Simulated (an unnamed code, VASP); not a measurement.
Two plane-wave programs on TiAl3

The input INCAR:

```
SYSTEM = TiAl3
PREC = Accurate
ENCUT = 520
EDIFF = 1E-7
ISMEAR = 0
SIGMA = 0.15
LREAL = .False.
LASPH = .True.
NELM = 60
ALGO = Fast
ISIF = 2
LWAVE = .False.
LCHARG = .False.
NBANDS = 18
```

Contents of KPOINTS:

```
Automatic mesh
0
Gamma
  16 16 16
  0 0 0
```

Contents of POSCAR:

```
TiAl3
1.0
   -1.9027474134      1.9027474134      4.6284330832
    1.9027474134     -1.9027474134      4.6284330832
    1.9027474134      1.9027474134     -4.6284330832
Ti Al
1 3
Direct
    0.0000000000      0.0000000000      0.0000000000
    0.5000000000      0.5000000000      0.0000000000
    0.7500000000      0.2500000000      0.5000000000
    0.2500000000      0.7500000000      0.5000000000
```

Input for the unnamed code:

```yaml
crystal:
  lattice:
    - [-1.9027474134, 1.9027474134, 4.6284330832]
    - [1.9027474134, -1.9027474134, 4.6284330832]
    - [1.9027474134, 1.9027474134, -4.6284330832]
  atoms:
    - { symbol: Ti, position: [0.0, 0.0, 0.0] }
    - { symbol: Al, position: [0.5, 0.5, 0.0] }
    - { symbol: Al, position: [0.75, 0.25, 0.5] }
    - { symbol: Al, position: [0.25, 0.75, 0.5] }
basis:
  ecutwfc: 520.0
kpoints:
  mp_grid: { grid: [16, 16, 16] }
hamiltonian:
  xc: lda
  pseudopotentials: { kind: paw, paw: { folder: soft_1 } }
scf:
  occupations: { method: gaussian, width: 0.15 }
output:
  forces: true
  stress: true
  eigenvalues: true
```

Alike in both runs: task single point; functional LDA; k mesh 16 × 16 × 16; occupations gaussian, width 0.15 eV; no spin polarisation.

```csv
,VASP,unnamed code
version,VASP 6.6.1,unnamed code
potentials or method,"VASP PAW LDA potentials, release 64 (Ti_sv, Al)","scalar-relativistic, plane waves, PAW"
plane-wave cutoff (eV),520,520
valence electrons in the cell,21,21
```

The unnamed code gave:

- gap on the k mesh at the Fermi level (eV): none
- pressure (GPa): -8.7
- traceless stress, the component that is largest in VASP (GPa): -8.11

Question: What did VASP give for the same quantities?

Answer: gap on the k mesh at the Fermi level (eV): none; pressure (GPa): -8.6; traceless stress, the component that is largest in VASP (GPa): -8.14.

The unnamed code warns that its potentials were made for another functional, while VASP's fit it. LDA's correlation is that of Perdew and Zunger in VASP and of Perdew and Wang (1992) in the unnamed code. A gap of «none» marks a metal or a gap that the smearing closes.

Cost of the runs:

|  | unnamed code | VASP |
| --- | --- | --- |
| wall time | 40 s | not given |
| run on | 2 threads | 1 core |
| processor | Arm Neoverse N1 | Intel Xeon 8259CL |
| launch command | `dft run input.yaml --threads 2 --pin off --max-ram 4096MiB --backend cpu --events-out ev --progress --plain --runs-dir out` | `mpirun -np 1 vasp_std > vasp.out` |

Each time is that of a single run on a host shared with other jobs, which can slow it. A run may also have computed things that aren't shown. The unnamed code was a development build.
